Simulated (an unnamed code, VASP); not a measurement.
# Al3BAs2 in VASP and in the unnamed code

INCAR

```
SYSTEM = Al3BAs2
  ALGO = Normal
  EDIFF = 1E-6
  EDIFFG = -0.04
  ENCUT = 600
  GGA = PE
  IBRION = 2
  ISIF = 3
  ISMEAR = 0
  LASPH = .True.
  LCHARG = .False.
  LREAL = .False.
  LWAVE = .False.
  NELM = 100
  NSW = 90
  PREC = Accurate
  SIGMA = 0.1
```

Contents of KPOINTS:

```
k-points
0
Gamma
  6 6 6
  0 0 0
```

The input POSCAR:

```
Al3BAs2
1.0
    2.6720727900      1.5427219500      4.0884073200
   -2.6720727900      1.5427219500      4.0884073200
    0.0000000000     -3.0854438900      4.0884073200
Al B As
3 1 2
Direct
    0.0000000000      0.5000000000      0.0000000000
    0.5000000000      0.0000000000      0.0000000000
    0.0000000000      0.0000000000      0.5000000000
    0.0000000000      0.0000000000      0.0000000000
    0.6272294500      0.6272294500      0.6272294500
    0.3727705500      0.3727705500      0.3727705500
```

Input for the unnamed code:

```yaml
crystal:
  lattice:
    - [2.67207279, 1.54272195, 4.08840732]
    - [-2.67207279, 1.54272195, 4.08840732]
    - [0.0, -3.08544389, 4.08840732]
  atoms:
    - { symbol: Al, position: [0.0, 0.5, 0.0] }
    - { symbol: Al, position: [0.5, 0.0, 0.0] }
    - { symbol: Al, position: [0.0, 0.0, 0.5] }
    - { symbol: B, position: [0.0, 0.0, 0.0] }
    - { symbol: As, position: [0.62722945, 0.62722945, 0.62722945] }
    - { symbol: As, position: [0.37277055, 0.37277055, 0.37277055] }
basis:
  ecutwfc: 420
kpoints:
  mp_grid: { grid: [6, 6, 6] }
hamiltonian:
  xc: pbe
scf:
  occupations: { method: gaussian, width: 0.1 }
  lower_state_search: "off"
output:
  forces: true
  stress: true
  eigenvalues: true
relax:
  adjacent_minimum: "off"
  f_tol: 0.04
  max_steps: 70
  cell: { stress_tol: 0.4 }
```

Change from the starting cell: species swapped into the Tb2FeCo3 type (R-3m, No. 166).

Alike in both runs: task relaxation of cell and atoms; functional PBE; k mesh 6 × 6 × 6; occupations gaussian, width 0.1 eV; no spin polarisation.

|  | VASP | unnamed code |
| --- | --- | --- |
| version | VASP 6.6.1 | unnamed code |
| potentials or method | VASP PAW PBE potentials, release 64 (Al, B, As) | scalar-relativistic, plane waves, PAW |
| plane-wave cutoff (eV) | 600 | 420 |
| valence electrons in the cell | 22 | 42 |

```csv
,VASP,unnamed code,unnamed code less VASP
"gap on the k mesh at the Fermi level, each at its own relaxed structure (eV)",none,none,-
relaxed volume (Å³/atom),17.08,17.02,-0.064
relaxed length of the cell vector where the two differ most in proportion (Å),4.694,4.688,-0.0061
```

A gap of «none» marks a metal or a gap that the smearing closes. VASP's potentials hold 22 valence electrons a cell and the unnamed code's 42, so a difference there can come from the potentials and not from the codes.

How long it took:

- unnamed code: 98 s of wall time on 1 thread of an Intel Xeon at 2.7 GHz, started by `dft run input.yaml --threads 1 --pin off --max-ram 2560MiB --backend cpu --events-out ev --progress --plain --runs-dir out`.

Each run was timed once on a shared host, so it is rough. The unnamed code's time covers its whole relaxation, of 15 steps. The unnamed code was a development build. These times show the scale of the cost.
